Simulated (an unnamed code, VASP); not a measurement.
## Al3Co2Ru in VASP and in the unnamed code

```xyz
6
Lattice="2.9139 0.0000 0.0000 0.0000 2.9139 0.0000 0.0000 0.0000 8.7060" Properties=species:S:1:pos:R:3 pbc="T T T"
Al    0.0000    0.0000    0.0000
Al    0.0000    0.0000    2.8378
Al    0.0000    0.0000    5.8682
Co    1.4570    1.4570    1.3958
Co    1.4570    1.4570    7.3102
Ru    1.4570    1.4570    4.3530
```

Alike in both runs: functional PBE; k mesh 12 × 12 × 6; occupations gaussian, width 0.1 eV; no spin polarisation.

The unnamed code relaxed the structure, and its values are those at the end. VASP's run is a single point on that final structure, the one shown.

```csv
,VASP,unnamed code
version,VASP 6.6.1,unnamed code
potentials or method,"VASP PAW PBE potentials, release 64 (Al, Co, Ru_pv)","scalar-relativistic, plane waves, PAW"
plane-wave cutoff (eV),600,420
valence electrons in the cell,41,59
```

```csv
,VASP,unnamed code,unnamed code less VASP
gap on the k mesh at the Fermi level (eV),none,none,-
pressure (GPa),0.0,0.0,+0.01
```

A gap of «none» marks a metal or a gap that the smearing closes. VASP's potentials hold 41 valence electrons a cell and the unnamed code's 59, so a difference there can come from the potentials and not from the codes.

How long it took:

- unnamed code: 121 s of wall time on 1 thread of an Intel Xeon at 2.7 GHz, started by `dft run input.yaml --threads 1 --pin off --max-ram 2560MiB --backend cpu --events-out ev --progress --plain --runs-dir out`.

Each run was timed once on a host shared with other jobs, which can slow it. The unnamed code's time covers its whole relaxation, of 5 steps. The unnamed code was a development build. These times show the scale of the cost.
